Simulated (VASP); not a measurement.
# Be3CoN (I4/mcm) in VASP: single point with PBE

Aim: the single point of Be3CoN with PBE.

Everything below comes from runs of VASP 6.6.1. Logs are shortened: lines on timing, memory, paths and dates and some standing lists are left out, and cuts for length are marked.

### 1 The cell of the first run

The structure is tetragonal, space group I4/mcm (No. 140). The conventional cell has a = 4.730 Å, b = 4.730 Å, c = 7.118 Å, α = 90.00°, β = 90.00°, γ = 90.00°. N (site symmetry 4/m) has 6 Be at 1.73 to 1.78 Å within 2.3 Å. Co (site symmetry -42m) has 12 Be at 2.17 to 2.76 Å and 8 N at 2.96 Å within 3.0 Å. Within 2.3 Å of Be (site symmetry m2m) lie 2 N at 1.73 Å and 2 Co at 2.17 Å. Within 2.5 Å of Be (site symmetry 422) lie 2 N at 1.78 Å and 4 Co at 2.37 Å and 8 Be at 2.48 Å.

### 2 Single point, PBE

Contents of INCAR:

```
SYSTEM = Be3CoN
PREC = Accurate
ENCUT = 600
EDIFF = 1E-6
ISMEAR = 0
SIGMA = 0.0587
LREAL = .FALSE.
LASPH = .TRUE.
NELM = 120
ALGO = Normal
ISIF = 2
LWAVE = .FALSE.
LCHARG = .FALSE.
GGA = PE
NBANDS = 31
GGA_COMPAT = .FALSE.
```

Contents of KPOINTS:

```
Automatic mesh
0
G
  8 8 8
  0 0 0
```

Contents of POSCAR:

```
Be3CoN
1.0
    0.0000000000      4.7303330000      0.0000000000
    4.7303330000      0.0000000000      0.0000000000
    2.3651660000      2.3651660000     -3.5592220000
N Co Be
2 2 6
Direct
    0.0000000000      0.0000000000      0.0000000000
    0.5000000000      0.5000000000      0.0000000000
    0.7500000000      0.2500000000      0.5000000000
    0.2500000000      0.7500000000      0.5000000000
    0.6850000000      0.1850000000      0.0000000000
    0.1850000000      0.3150000000      0.0000000000
    0.3150000000      0.8150000000      0.0000000000
    0.8150000000      0.6850000000      0.0000000000
    0.2500000000      0.2500000000      0.5000000000
    0.7500000000      0.7500000000      0.5000000000
```

Potentials or basis: VASP PAW PBE potentials, release 64 (N, Co, Be).

The run is started by

```console
cat potpaw_PBE.64/N/POTCAR potpaw_PBE.64/Co/POTCAR potpaw_PBE.64/Be/POTCAR > POTCAR
mpirun -np 1 vasp_std > vasp.out
```

OUTCAR:

```text
SYSTEM = Be3CoN
   PREC = Accurate
   ENCUT = 600
   EDIFF = 1E-6
   ISMEAR = 0
   LREAL = .FALSE.
   LASPH = .TRUE.
   NELM = 120
   ISIF = 2
   GGA = PE

 ion  position               nearest neighbor table
   1  0.000  0.000  0.000-   5 1.73   6 1.73   7 1.73   8 1.73  10 1.78   9 1.78
   2  0.500  0.500  0.000-   5 1.73   6 1.73   7 1.73   8 1.73   9 1.78  10 1.78
   3  0.750  0.250  0.500-   5 2.17   6 2.17   8 2.17   7 2.17   9 2.37  10 2.37  10 2.37   9 2.37

   4  0.250  0.750  0.500-   7 2.17   8 2.17   6 2.17   5 2.17   9 2.37  10 2.37   9 2.37  10 2.37

   5  0.685  0.185  0.000-   1 1.73   2 1.73   3 2.17   4 2.17
   6  0.185  0.315  0.000-   1 1.73   2 1.73   3 2.17   4 2.17
   7  0.315  0.815  0.000-   1 1.73   2 1.73   4 2.17   3 2.17
   8  0.815  0.685  0.000-   1 1.73   2 1.73   3 2.17   4 2.17
   9  0.250  0.250  0.500-   1 1.78   2 1.78   4 2.37   3 2.37   4 2.37   3 2.37
  10  0.750  0.750  0.500-   2 1.78   1 1.78   4 2.37   3 2.37   3 2.37   4 2.37

  LATTYP: Found a body centered tetragonal cell.
 ALAT       =     4.7303330000
 C/A-ratio  =     1.5048505042

  Lattice vectors:

 A1 = (  -2.3651660000,   2.3651670000,   3.5592220000)
 A2 = (   2.3651670000,  -2.3651660000,   3.5592220000)
 A3 = (   2.3651660000,   2.3651660000,  -3.5592220000)

Analysis of symmetry for initial positions (statically):
=====================================================================
 Subroutine PRICEL returns:
 Original cell was already a primitive cell.

 Routine SETGRP: Setting up the symmetry group for a
 body centered tetragonal supercell.

 Subroutine GETGRP returns: Found 16 space group operations
 (whereof  8 operations were pure point group operations)
 out of a pool of 16 trial point group operations.

The static configuration has the point symmetry C_4h.
 The point group associated with its full space group is D_4h.

Analysis of symmetry for dynamics (positions and initial velocities):
=====================================================================
 Subroutine PRICEL returns:
 Original cell was already a primitive cell.

 Routine SETGRP: Setting up the symmetry group for a
 body centered tetragonal supercell.

 Subroutine GETGRP returns: Found 16 space group operations
 (whereof  8 operations were pure point group operations)
 out of a pool of 16 trial point group operations.

The dynamic configuration has the point symmetry C_4h.
 The point group associated with its full space group is D_4h.

 Subroutine INISYM returns: Found 16 space group operations
 (whereof  8 operations are pure point group operations),
 and found     1 'primitive' translations

----------------------------------------------------------------------------------------

                                     Primitive cell

  volume of cell :      79.6413

  direct lattice vectors                    reciprocal lattice vectors
     0.000000000  4.730333000  0.000000000     0.000000000  0.211401607  0.140480109
     4.730333000  0.000000000  0.000000000     0.211401607  0.000000000  0.140480109
     2.365166000  2.365166000 -3.559222000     0.000000000  0.000000000 -0.280960277

  length of vectors
     4.730333000  4.730333000  4.884268795     0.253821395  0.253821395  0.280960277

  position of ions in fractional coordinates (direct lattice)
     0.000000000  0.000000000  0.000000000
     0.500000000  0.500000000  0.000000000
     0.750000000  0.250000000  0.500000000
     0.250000000  0.750000000  0.500000000
     0.685000000  0.185000000  0.000000000
     0.185000000  0.315000000  0.000000000
     0.315000000  0.815000000  0.000000000
     0.815000000  0.685000000  0.000000000
     0.250000000  0.250000000  0.500000000
     0.750000000  0.750000000  0.500000000

  ion indices of the primitive-cell ions
   primitive index   ion index
                 1           1
                 2           2
                 3           3
                 4           4
                 5           5
                 6           6
                 7           7
                 8           8
                 9           9
                10          10

----------------------------------------------------------------------------------------

 KPOINTS: Automatic mesh

Automatic generation of k-mesh.
 Grid dimensions read from file:
 generate k-points for:    8    8    8

 Generating k-lattice:

  Cartesian coordinates                     Fractional coordinates (reciprocal lattice)
     0.000000000  0.026425201  0.017560014     0.125000000  0.000000000  0.000000000
     0.026425201  0.000000000  0.017560014     0.000000000  0.125000000  0.000000000
     0.000000000  0.000000000 -0.035120035     0.000000000  0.000000000  0.125000000

  Length of vectors
     0.031727674  0.031727674  0.035120035

  Shift w.r.t. Gamma in fractional coordinates (k-lattice)
     0.000000000  0.000000000  0.000000000

 Subroutine IBZKPT returns following result:
 ===========================================

 Found     59 irreducible k-points:

 Following reciprocal coordinates:
            Coordinates               Weight
  0.000000  0.000000  0.000000      1.000000
  0.125000  0.000000  0.000000      8.000000
  0.250000  0.000000  0.000000      8.000000
  0.375000  0.000000  0.000000      8.000000
  0.500000  0.000000  0.000000      4.000000
  0.125000  0.125000  0.000000      8.000000
[... 16 lines left out ...]
  0.250000  0.000000  0.125000      4.000000
  0.375000  0.000000  0.125000      8.000000
 [... further k-points ...]
   k-points           NKPTS =     59   k-points in BZ     NKDIM =     59   number of bands    NBANDS=     31
   number of dos      NEDOS =    301   number of ions     NIONS =     10
   total plane-waves  NPLWV =  64000
   dimension x,y,z NGX =    40 NGY =   40 NGZ =   40
   dimension x,y,z NGXF=    80 NGYF=   80 NGZF=   80
   ions per type =               2   2   6
   NGX,Y,Z   is equivalent  to a cutoff of  14.06, 14.06, 13.61 a.u.
   NGXF,Y,Z  is equivalent  to a cutoff of  28.12, 28.12, 27.23 a.u.
 SYSTEM =  Be3CoN
   PREC   = accura    normal or accurate (medium, high low for compatibility)
   ISTART =      0    job   : 0-new  1-cont  2-samecut
   ICHARG =      2    charge: 1-file 2-atom 10-const
   ISPIN  =      1    spin polarized calculation?
   LNONCOLLINEAR =      F non collinear calculations
   LSORBIT =      F    spin-orbit coupling
   LASPH  =      T    aspherical Exc in radial PAW
   ENCUT  =  600.0 eV  44.10 Ry    6.64 a.u.   9.45  9.45  9.76*2*pi/ulx,y,z
   NELM   =    120;   NELMIN=  2; NELMDL= -5     # of ELM steps
   EDIFF  = 0.1E-05   stopping-criterion for ELM
   LREAL  =      F    real-space projection
   EDIFFG = 0.1E-04   stopping-criterion for IOM
   NSW    =      0    number of steps for IOM
   IBRION =     -1    ionic relax: 0-MD 1-quasi-New 2-CG
   NFREE  =      0    steps in history (QN), initial steepest desc. (CG)
   ISIF   =      2    stress and relaxation
   ISYM   =      2    0-nonsym 1-usesym 2-fastsym
   POTIM  = 0.5000    time-step for ionic-motion
   TEBEG  =    0.0;   TEEND  =   0.0 temperature during run
   PSTRESS=    0.0 pullay stress
   NELECT =      40.0000    total number of electrons
   NUPDOWN=      -1.0000    fix difference up-down
   EMIN   =  10.00;   EMAX   =-10.00  energy-range for DOS
   EFERMI =   0.00;   METHOD = LEGACY
   ISMEAR =     0;   SIGMA  =   0.06  broadening in eV -4-tet -1-fermi 0-gaus
   EFERMI_NEDOS =   21; number of points for ismear=-14 and -15
   IALGO  =     38    algorithm
   IMIX   =      4    mixing-type and parameters
     AMIX     =   0.40;   BMIX     =  1.00
     AMIX_MAG =   1.60;   BMIX_MAG =  1.00
  volume/ion in A,a.u.               =       7.96        53.74
  Fermi-wavevector in a.u.,A,eV,Ry     =   1.301314  2.459126 23.040341  1.693417
  Thomas-Fermi vector in A             =   2.432455
   LORBIT       =      0    0 simple, 1 ext, 2 COOP (PROOUT), +10 PAW based schemes
   GGA     = PE    functional components
   LHFCALC =     F    Hartree Fock is set to
   AEXX    =    0.0000 exact exchange contribution
   IVDW    =     0    specifies the selected vdW correction
   LEPSILON=     F    determine dielectric tensor
   LRPA    =     F    only Hartree local field effects (RPA)
 non-spin polarized calculation
 Gauss-broadening in eV      SIGMA  =   0.06
  energy-cutoff  :      600.00
  volume of cell :       79.64
 maximum number of plane-waves:      2679
 NGX is ok and might be reduce to    40

 number of electron      40.0000012 magnetization

 Free energy of the ion-electron system (eV)
  ---------------------------------------------------
  ext. energy  EPLUGINS =         0.00000000
  ---------------------------------------------------
  free energy    TOTEN  =       -52.94420150 eV

  energy without entropy =      -52.93760893  energy(sigma->0) =      -52.94090521

 E-fermi :   7.9671     XC(G=0): -11.7271

 val. band max:        7.9527559006   @ k =  -0.1250   0.1250   0.0000
 cond. band min:       7.9685412475   @ k =   0.2500   0.0000   0.0000
 fundamental gap:      0.0157853469
 Fermi energy:         7.9671299322

 k-point     1 :       0.0000    0.0000    0.0000
  band No.  band energies     occupation
      1      -8.8430      2.00000
      2      -8.2468      2.00000
      3       0.9206      2.00000
      4       0.9206      2.00000
      5       1.3417      2.00000
      6       1.6947      2.00000
[... 23 lines left out ...]
     30      16.9087      0.00000
     31      17.4073      0.00000

 k-point     2 :       0.1250    0.0000    0.0000
  band No.  band energies     occupation
      1      -8.8097      2.00000
      2      -8.2617      2.00000
      3       0.8103      2.00000
      4       0.9109      2.00000
      5       1.1771      2.00000
      6       1.6145      2.00000
[... 23 lines left out ...]
     30      16.5776      0.00000
     31      16.9163      0.00000

 k-point     3 :       0.2500    0.0000    0.0000
  band No.  band energies     occupation
      1      -8.7199      2.00000
      2      -8.3057      2.00000
      3       0.4255      2.00000
      4       0.8004      2.00000
      5       1.0762      2.00000
      6       1.4155      2.00000
[... 23 lines left out ...]
     30      15.8041      0.00000
     31      16.3804      0.00000

 k-point     4 :       0.3750    0.0000    0.0000
  band No.  band energies     occupation
      1      -8.5996      2.00000
      2      -8.3783      2.00000
      3       0.1530      2.00000
      4       0.4688      2.00000
      5       1.1015      2.00000
      6       1.3203      2.00000
[... 23 lines left out ...]
     30      15.9266      0.00000
     31      16.4114      0.00000

 k-point     5 :       0.5000    0.0000    0.0000
  band No.  band energies     occupation
      1      -8.4787      2.00000
      2      -8.4787      2.00000
      3       0.1778      2.00000
      4       0.1778      2.00000
      5       1.2104      2.00000
      6       1.2104      2.00000
[... 23 lines left out ...]
     30      15.7238      0.00000
     31      17.1609      0.00000
[... 542 lines left out ...]
     30      15.7608      0.00000
     31      16.7695      0.00000

 k-point    22 :       0.0000    0.0000    0.1250
  band No.  band energies     occupation
      1      -8.8094      2.00000
      2      -8.2517      2.00000
      3       0.6706      2.00000
      4       0.8278      2.00000
      5       0.8278      2.00000
      6       1.8070      2.00000
[... 23 lines left out ...]
     30      16.7988      0.00000
     31      16.7988      0.00000

 k-point    23 :       0.2500    0.0000    0.1250
  band No.  band energies     occupation
      1      -8.7478      2.00000
      2      -8.2988      2.00000
      3       0.5885      2.00000
      4       1.0126      2.00000
      5       1.2423      2.00000
      6       1.4706      2.00000
[... 23 lines left out ...]
     30      16.1152      0.00000
     31      16.8823      0.00000

 k-point    24 :       0.3750    0.0000    0.1250
  band No.  band energies     occupation
      1      -8.6402      2.00000
      2      -8.3589      2.00000
      3       0.2236      2.00000
      4       0.6958      2.00000
      5       1.1505      2.00000
      6       1.3228      2.00000
[... 23 lines left out ...]
     30      16.1865      0.00000
     31      16.2356      0.00000

 [... further k-points ...]

------------------------ aborting loop because EDIFF is reached ----------------------------------------

  FORCE on cell =-STRESS in cart. coord.  units (eV):
  Direction    XX          YY          ZZ          XY          YZ          ZX
  --------------------------------------------------------------------------------------
  -------------------------------------------------------------------------------------
  Total        2.0057161      2.0057161      5.6289690      0.0000000      0.0000008      0.0000008
  in kB       40.3498148     40.3498148    113.2402799      0.0000000      0.0000159      0.0000159
  external PRESSURE =      64.6466365 kB  Pullay stress =       0.0000000 kB

 VOLUME and BASIS-vectors are now :
 -----------------------------------------------------------------------------
  energy-cutoff  :      600.00
  volume of cell :       79.64
      direct lattice vectors                 reciprocal lattice vectors
     0.000000000  4.730333000  0.000000000     0.000000000  0.211401607  0.140480109
     4.730333000  0.000000000  0.000000000     0.211401607  0.000000000  0.140480109
     2.365166000  2.365166000 -3.559222000     0.000000000  0.000000000 -0.280960277

 POSITION                                       TOTAL-FORCE (eV/Angst)
 -----------------------------------------------------------------------------------
      0.00000      0.00000      0.00000        -0.000000     -0.000000      0.000000
      2.36517      2.36517      0.00000        -0.000000     -0.000000      0.000000
      2.36517      4.73033     -1.77961        -0.000000     -0.000000      0.000000
      4.73033      2.36517     -1.77961        -0.000000     -0.000000      0.000000
      0.87511      3.24028      0.00000         0.579000      0.579000      0.000000
      1.49005      0.87511      0.00000        -0.579000      0.579000     -0.000000
      3.85522      1.49005      0.00000        -0.579000     -0.579000      0.000000
      3.24028      3.85522      0.00000         0.579000     -0.579000      0.000000
      2.36517      2.36517     -1.77961        -0.000000     -0.000000     -0.000000
      4.73033      4.73033     -1.77961        -0.000000     -0.000000     -0.000000
 -----------------------------------------------------------------------------------
    total drift:                               -0.000000      0.000000      0.000000

  FREE ENERGIE OF THE ION-ELECTRON SYSTEM (eV)
  ---------------------------------------------------
  free  energy   TOTEN  =       -52.9442014991 eV

  energy  without entropy=      -52.9376089271  energy(sigma->0) =      -52.94090521
```

It took 5.4 min on 1 thread of Intel Xeon 8481C, shared host; peak memory 0.34 GiB.

What came out:

| Item | Value |
| --- | --- |
| Free energy | -52.9442 eV |
| Pressure | 6.5 GPa |
| Largest force | 0.819 eV/Å |
| Band gap on the k mesh | zero (bands 20 and 21 overlap by 0.54 eV) |

Forces in eV/Å, atoms in the order of the input:
```
N    0.000  0.000  0.000
N    0.000  0.000  0.000
Co   0.000  0.000  0.000
Co   0.000  0.000  0.000
Be   0.579  0.579  0.000
Be  -0.579  0.579  0.000
Be  -0.579 -0.579  0.000
Be   0.579 -0.579  0.000
Be   0.000  0.000  0.000
Be   0.000  0.000  0.000
```

Stress tensor (GPa, compression positive):
```
 4.03  0.00  0.00
 0.00  4.03  0.00
 0.00  0.00 11.32
```

Levels at points of the mesh, in eV from the Fermi level:
| k point | band 16 | band 17 | band 18 | band 19 | band 20 | band 21 | band 22 | band 23 | band 24 | band 25 |
| --- | --- | --- | --- | --- | --- | --- | --- | --- | --- | --- |
| (0.00, 0.00, 0.00) | -0.67 | -0.62 | -0.54 | -0.35 | -0.35 | -0.24 | -0.10 | 1.46 | 4.23 | 5.29 |
| (0.50, 0.00, 0.00) | -1.22 | -0.66 | -0.66 | -0.62 | -0.62 | 1.45 | 1.45 | 1.91 | 1.91 | 3.89 |
| (0.50, 0.50, 0.00) | -0.72 | -0.71 | -0.68 | -0.65 | -0.08 | 0.43 | 1.20 | 2.01 | 2.34 | 3.70 |
| (0.00, 0.00, 0.50) | -0.50 | -0.50 | -0.47 | -0.08 | 0.29 | 0.44 | 1.78 | 1.78 | 2.88 | 2.88 |

Caveat: the stress differs along the axes, from 4 to 11 GPa; the run has no spin polarisation. Spin polarisation is off, so any magnetic state and its effect on volume and gap are missing.
